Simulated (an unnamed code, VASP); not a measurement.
Two plane-wave programs on Mg2BeSeO2

INCAR

```
  ALGO = Normal
  EDIFF = 1E-7
  EDIFFG = -0.04
  ENCUT = 600
  GGA = PE
  IBRION = 2
  ISIF = 3
  ISMEAR = 0
  LASPH = T
  LCHARG = F
  LREAL = F
  LWAVE = F
  NELM = 80
  NSW = 90
  PREC = Accurate
  SIGMA = 0.1
```

File KPOINTS:

```
k-points
0
Gamma
  4 4 4
```

Contents of POSCAR:

```
Mg2BeSeO2
1.0
    2.4692851600     -4.7246289200      0.0000000000
    2.4692851600      4.7246289200      0.0000000000
    0.0000000000      0.0000000000      4.2897596200
Mg Be Se O
2 1 1 2
Direct
    0.1755539500      0.8244460500      0.5000000000
    0.8244460500      0.1755539500      0.5000000000
    0.5000000000      0.5000000000      0.5000000000
    0.0000000000      0.0000000000      0.5000000000
    0.0000000000      0.0000000000      0.2143907600
    0.0000000000      0.0000000000      0.7856092400
```

Input for the unnamed code:

```yaml
crystal:
  lattice:
    - [2.46928516, -4.72462892, 0.0]
    - [2.46928516, 4.72462892, 0.0]
    - [0.0, 0.0, 4.28975962]
  atoms:
    - { symbol: Mg, position: [0.17555395, 0.82444605, 0.5] }
    - { symbol: Mg, position: [0.82444605, 0.17555395, 0.5] }
    - { symbol: Be, position: [0.5, 0.5, 0.5] }
    - { symbol: Se, position: [0.0, 0.0, 0.5] }
    - { symbol: O, position: [0.0, 0.0, 0.21439076] }
    - { symbol: O, position: [0.0, 0.0, 0.78560924] }
basis:
  ecutwfc: 420
kpoints:
  mp_grid: { grid: [4, 4, 4] }
hamiltonian:
  xc: pbe
scf:
  occupations: { method: gaussian, width: 0.1 }
  lower_state_search: "off"
output:
  forces: true
  stress: true
  eigenvalues: true
relax:
  adjacent_minimum: "off"
  f_tol: 0.04
  max_steps: 70
  cell: { stress_tol: 0.4 }
```

Alike in both runs: task relaxation of cell and atoms; functional PBE; k mesh 4 × 4 × 4; occupations gaussian, width 0.1 eV; no spin polarisation.

```csv
,VASP,unnamed code
version,VASP 6.6.1,unnamed code
potentials or method,"VASP PAW PBE potentials, release 64 (Mg, Be, Se, O), cutoff 600 eV","scalar-relativistic, plane waves, PAW"
valence electrons in the cell,24,50
```

|  | VASP | unnamed code | unnamed code less VASP |
| --- | --- | --- | --- |
| gap on the k mesh at the Fermi level, each at its own relaxed structure (eV) | none | none | - |
| relaxed volume (Å³/atom) | 29.12 | 34.53 | +5.411 |
| relaxed cell length with the largest relative difference (Å) | 6.419 | 6.725 | +0.3066 |

A gap of «none» marks a metal or a gap that the smearing closes. One of these differences is far larger than is usual between the two programs; its cause wasn't traced. VASP's potentials hold 24 valence electrons a cell and the unnamed code's 50, so a difference there can come from the potentials and not from the codes.

The k mesh is coarse, so the values compare programs but aren't converged. Noted on VASP's run: the volume moved by over 15 %.

Time and hardware:

- unnamed code: 165 s of wall time on 1 thread of an AMD EPYC 7R43 (Zen 3), started by `dft run input.yaml --threads 1 --pin off --max-ram 2560MiB --backend cpu --events-out ev --progress --plain --runs-dir out`.

Each time is that of a single run on a host shared with other jobs, which can slow it. The unnamed code's time covers its whole relaxation, of 27 steps. The unnamed code was a development build.
